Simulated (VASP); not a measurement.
# BP (F-43m) in VASP: notebook

BP is run at these levels: PBE; tasks: single point, relaxation of the atoms.

All numbers are computed with VASP 6.6.1; they aren't measurements. Logs are shortened: lines on timing, memory, paths and dates and some standing lists are left out, and cuts for length are marked.

## Step 1: The cell of the first run

Symmetry: F-43m, No. 216, cubic system. Conventional cell: a = 4.538 Å, b = 4.538 Å, c = 4.538 Å, α = 90.00°, β = 90.00°, γ = 90.00°. Within 2.6 Å of B (site symmetry -43m) lie 4 P at 1.97 Å. Within 2.6 Å of P (site symmetry -43m) lie 4 B at 1.97 Å.

## Step 2: Single point, PBE

File INCAR:

```
  PREC = Accurate
  ENCUT = 500
  EDIFF = 1E-6
  ISMEAR = -1
  SIGMA = 0.02
  LREAL = F
  LASPH = T
  NELM = 120
  ALGO = Normal
  ISIF = 2
  LWAVE = F
  LCHARG = F
  GGA = PE
  NBANDS = 11
  GGA_COMPAT = F
```

File KPOINTS:

```
regular mesh
0
Gamma
  10 10 10
```

File POSCAR:

```
BP
1.0
    0.0000000000      2.2690000000      2.2690000000
    2.2690000000      0.0000000000      2.2690000000
    2.2690000000      2.2690000000      0.0000000000
B P
1 1
Direct
    0.0000000000      0.0000000000      0.0000000000
    0.2500000000      0.2500000000      0.2500000000
```

Potentials or basis: VASP PAW PBE potentials, release 64 (B, P).

Started as:

```
$ cat potpaw_PBE.64/B/POTCAR potpaw_PBE.64/P/POTCAR > POTCAR
$ mpirun -np 1 vasp_std > vasp.out
```

OUTCAR:

```text
PREC = Accurate
   ENCUT = 500
   EDIFF = 1E-6
   ISMEAR = -1
   LREAL = F
   LASPH = T
   NELM = 120
   ISIF = 2
   GGA = PE

 ion  position               nearest neighbor table
   1  0.000  0.000  0.000-   2 1.97   2 1.97   2 1.97   2 1.97
   2  0.250  0.250  0.250-   1 1.97   1 1.97   1 1.97   1 1.97

  LATTYP: Found a face centered cubic cell.
 ALAT       =     4.5380000000

  Lattice vectors:

 A1 = (   0.0000000000,   2.2690000000,   2.2690000000)
 A2 = (   2.2690000000,   0.0000000000,   2.2690000000)
 A3 = (   2.2690000000,   2.2690000000,   0.0000000000)

Analysis of symmetry for initial positions (statically):
=====================================================================
 Subroutine PRICEL returns:
 Original cell was already a primitive cell.

 Routine SETGRP: Setting up the symmetry group for a
 face centered cubic supercell.

 Subroutine GETGRP returns: Found 24 space group operations
 (whereof 24 operations were pure point group operations)
 out of a pool of 48 trial point group operations.

The static configuration has the point symmetry T_d .

Analysis of symmetry for dynamics (positions and initial velocities):
=====================================================================
 Subroutine PRICEL returns:
 Original cell was already a primitive cell.

 Routine SETGRP: Setting up the symmetry group for a
 face centered cubic supercell.

 Subroutine GETGRP returns: Found 24 space group operations
 (whereof 24 operations were pure point group operations)
 out of a pool of 48 trial point group operations.

The dynamic configuration has the point symmetry T_d .

 Subroutine INISYM returns: Found 24 space group operations
 (whereof 24 operations are pure point group operations),
 and found     1 'primitive' translations

----------------------------------------------------------------------------------------

                                     Primitive cell

  volume of cell :      23.3633

  direct lattice vectors                    reciprocal lattice vectors
     0.000000000  2.269000000  2.269000000    -0.220361393  0.220361393  0.220361393
     2.269000000  0.000000000  2.269000000     0.220361393 -0.220361393  0.220361393
     2.269000000  2.269000000  0.000000000     0.220361393  0.220361393 -0.220361393

  length of vectors
[... 85 lines left out ...]
   NSW    =      0    number of steps for IOM
   IBRION =     -1    ionic relax: 0-MD 1-quasi-New 2-CG
   NFREE  =      0    steps in history (QN), initial steepest desc. (CG)
   ISIF   =      2    stress and relaxation
   ISYM   =      2    0-nonsym 1-usesym 2-fastsym
   POTIM  = 0.5000    time-step for ionic-motion
   TEBEG  =    0.0;   TEEND  =   0.0 temperature during run
   PSTRESS=    0.0 pullay stress
   NELECT =       8.0000    total number of electrons
   NUPDOWN=      -1.0000    fix difference up-down
   EMIN   =  10.00;   EMAX   =-10.00  energy-range for DOS
   EFERMI =   0.00;   METHOD = LEGACY
   ISMEAR =    -1;   SIGMA  =   0.02  broadening in eV -4-tet -1-fermi 0-gaus
   EFERMI_NEDOS =   21; number of points for ismear=-14 and -15
   IALGO  =     38    algorithm
   IMIX   =      4    mixing-type and parameters
     AMIX     =   0.40;   BMIX     =  1.00
     AMIX_MAG =   1.60;   BMIX_MAG =  1.00
  volume/ion in A,a.u.               =      11.68        78.83
  Fermi-wavevector in a.u.,A,eV,Ry     =   1.145320  2.164342 17.847562  1.311759
  Thomas-Fermi vector in A             =   2.282009
   LORBIT       =      0    0 simple, 1 ext, 2 COOP (PROOUT), +10 PAW based schemes
   GGA     = PE    functional components
   LHFCALC =     F    Hartree Fock is set to
   AEXX    =    0.0000 exact exchange contribution
   IVDW    =     0    specifies the selected vdW correction
   LEPSILON=     F    determine dielectric tensor
   LRPA    =     F    only Hartree local field effects (RPA)
 non-spin polarized calculation
  energy-cutoff  :      500.00
  volume of cell :       23.36
 maximum number of plane-waves:       609
   NGX = 11   NGY = 11   NGZ = 11

 number of electron       8.0000000 magnetization

 Free energy of the ion-electron system (eV)
  ---------------------------------------------------
  ext. energy  EPLUGINS =         0.00000000
  ---------------------------------------------------
  free energy    TOTEN  =       -12.93015638 eV

  energy without entropy =      -12.93015638  energy(sigma->0) =      -12.93015638

 E-fermi :   7.8144     XC(G=0): -10.9072

 val. band max:        7.4329398459   @ k =   0.0000   0.0000   0.0000
 cond. band min:       8.6722005530   @ k =   0.4000   0.4000   0.0000
 fundamental gap:      1.2392607071
 Fermi energy:         7.8144308844

 k-point     1 :       0.0000    0.0000    0.0000
  band No.  band energies     occupation
      1      -8.0275      2.00000
      2       7.4329      2.00000
      3       7.4329      2.00000
      4       7.4329      2.00000
      5      10.8336      0.00000
      6      10.8336      0.00000
      7      10.8336      0.00000
      8      14.8073      0.00000
      9      18.9457      0.00000
     10      19.5616      0.00000
     11      19.5616      0.00000
[... 309 lines left out ...]
 k-point    24 :       0.4000    0.3000    0.0000
  band No.  band energies     occupation
      1      -5.0879      2.00000
      2       1.2729      2.00000
      3       3.3846      2.00000
      4       3.9178      2.00000
      5       9.2445      0.00000
      6      11.0562      0.00000
      7      16.9124      0.00000
      8      16.9207      0.00000
      9      21.4340      0.00000
     10      22.6950      0.00000
     11      24.4915      0.00000

 [... further k-points ...]

------------------------ aborting loop because EDIFF is reached ----------------------------------------

  FORCE on cell =-STRESS in cart. coord.  units (eV):
  Direction    XX          YY          ZZ          XY          YZ          ZX
  --------------------------------------------------------------------------------------
  -------------------------------------------------------------------------------------
  Total        0.1309530      0.1309530      0.1309530      0.0000000      0.0000000      0.0000000
  in kB        8.9803326      8.9803326      8.9803326      0.0000000      0.0000000      0.0000000
  external PRESSURE =       8.9803326 kB  Pullay stress =       0.0000000 kB

 VOLUME and BASIS-vectors are now :
 -----------------------------------------------------------------------------
  energy-cutoff  :      500.00
  volume of cell :       23.36
      direct lattice vectors                 reciprocal lattice vectors
     0.000000000  2.269000000  2.269000000    -0.220361393  0.220361393  0.220361393
     2.269000000  0.000000000  2.269000000     0.220361393 -0.220361393  0.220361393
     2.269000000  2.269000000  0.000000000     0.220361393  0.220361393 -0.220361393

 POSITION                                       TOTAL-FORCE (eV/Angst)
 -----------------------------------------------------------------------------------
      0.00000      0.00000      0.00000        -0.000000      0.000000      0.000000
      1.13450      1.13450      1.13450         0.000000     -0.000000     -0.000000
 -----------------------------------------------------------------------------------
    total drift:                                0.000000      0.000000      0.000000

  FREE ENERGIE OF THE ION-ELECTRON SYSTEM (eV)
  ---------------------------------------------------
  free  energy   TOTEN  =       -12.9301563810 eV

  energy  without entropy=      -12.9301563810  energy(sigma->0) =      -12.93015638
```

stdout:

```text
POSCAR found type information on POSCAR B P
 POSCAR found :  2 types and       2 ions
 scaLAPACK will be used
 LDA part: xc-table for (Slater+PW92), standard interpolation
 POSCAR, INCAR and KPOINTS ok, starting setup
 FFT: planning ... GRIDC
 FFT: planning ... GRID_SOFT
 FFT: planning ... GRID
 WAVECAR not read
 entering main loop
```

Wall time 16 s (1 thread of Intel Xeon 8259CL, shared host); peak memory 0.14 GiB.

What came out:

- Free energy: -12.9302 eV
- Pressure: 0.9 GPa
- Band gap on the k mesh: 1.24 eV (least direct gap 3.40 eV)

A k mesh can miss the band edges.

## Step 3: Relaxation of the atoms, PBE

File INCAR:

```
SYSTEM = BP
PREC = Accurate ; ENCUT = 450
EDIFF = 1E-7 ; ISMEAR = -1
SIGMA = 0.02 ; LREAL = .FALSE.
LASPH = .TRUE. ; NELM = 120
ALGO = Normal ; ISIF = 2
LWAVE = .FALSE. ; LCHARG = .FALSE.
GGA = PE ; IBRION = 2
NSW = 80 ; EDIFFG = -0.02
GGA_COMPAT = .FALSE. ; NELMIN = 4
```

File KPOINTS:

```
regular mesh
0
G
  10 10 10
  0 0 0
```

POSCAR is that of step 2.

Potentials or basis: VASP PAW PBE potentials, release 64 (B, P).

Started as:

```
$ cat potpaw_PBE.64/B/POTCAR potpaw_PBE.64/P/POTCAR > POTCAR
$ mpirun -np 1 vasp_std > vasp.out
```

OUTCAR:

```text
SYSTEM = BP
   PREC = Accurate
   ENCUT = 450
   EDIFF = 1E-7
   ISMEAR = -1
   LREAL = .FALSE.
   LASPH = .TRUE.
   NELM = 120
   ISIF = 2
   GGA = PE
   IBRION = 2
   NSW = 80
   EDIFFG = -0.02
   NELMIN = 4

 ion  position               nearest neighbor table
   1  0.000  0.000  0.000-   2 1.97   2 1.97   2 1.97   2 1.97
   2  0.250  0.250  0.250-   1 1.97   1 1.97   1 1.97   1 1.97

  LATTYP: Found a face centered cubic cell.
 ALAT       =     4.5380000000
[... 456 lines left out ...]

  FORCE on cell =-STRESS in cart. coord.  units (eV):
  Direction    XX          YY          ZZ          XY          YZ          ZX
  --------------------------------------------------------------------------------------
  -------------------------------------------------------------------------------------
  Total        0.1362627      0.1362627      0.1362627      0.0000000      0.0000000     -0.0000000
  in kB        9.3444605      9.3444605      9.3444605      0.0000000      0.0000000     -0.0000000
  external PRESSURE =       9.3444605 kB  Pullay stress =       0.0000000 kB

 VOLUME and BASIS-vectors are now :
 -----------------------------------------------------------------------------
  energy-cutoff  :      450.00
  volume of cell :       23.36
      direct lattice vectors                 reciprocal lattice vectors
     0.000000000  2.269000000  2.269000000    -0.220361393  0.220361393  0.220361393
     2.269000000  0.000000000  2.269000000     0.220361393 -0.220361393  0.220361393
     2.269000000  2.269000000  0.000000000     0.220361393  0.220361393 -0.220361393

 POSITION                                       TOTAL-FORCE (eV/Angst)
 -----------------------------------------------------------------------------------
      0.00000      0.00000      0.00000         0.000000     -0.000000     -0.000000
      1.13450      1.13450      1.13450        -0.000000      0.000000      0.000000
 -----------------------------------------------------------------------------------
    total drift:                                0.000000      0.000000      0.000000

  FREE ENERGIE OF THE ION-ELECTRON SYSTEM (eV)
  ---------------------------------------------------
  free  energy   TOTEN  =       -12.9299235076 eV

  energy  without entropy=      -12.9299235076  energy(sigma->0) =      -12.92992351

 reached required accuracy - stopping structural energy minimisation
```

CONTCAR:

```text
BP
   1.00000000000000
     0.0000000000000000    2.2690000000000001    2.2690000000000001
     2.2690000000000001    0.0000000000000000    2.2690000000000001
     2.2690000000000001    2.2690000000000001    0.0000000000000000
  B               P
     1     1
Direct
     0.0000000000000000    0.0000000000000000    0.0000000000000000
     0.2500000000000000    0.2500000000000000    0.2500000000000000

  0.00000000E+00  0.00000000E+00  0.00000000E+00
  0.00000000E+00  0.00000000E+00  0.00000000E+00
```

Wall time 12 s (1 thread of Intel Xeon 8259CL, shared host); peak memory 0.13 GiB.

What came out:

* Free energy: -12.9299 eV
* Pressure after relaxing: 0.9 GPa
* Band gap on the k mesh: 1.24 eV (least direct gap 3.40 eV)

Final structure:
```xyz
2
Lattice="0.0000 2.2690 2.2690 2.2690 0.0000 2.2690 2.2690 2.2690 0.0000" Properties=species:S:1:pos:R:3 pbc="T T T"
B     0.0000    0.0000    0.0000
P     1.1345    1.1345    1.1345
```

Caveat: the relaxation stopped at its first step, so nothing moved. Expect the measured gap to be larger: semilocal functionals such as PBE lack the derivative discontinuity.
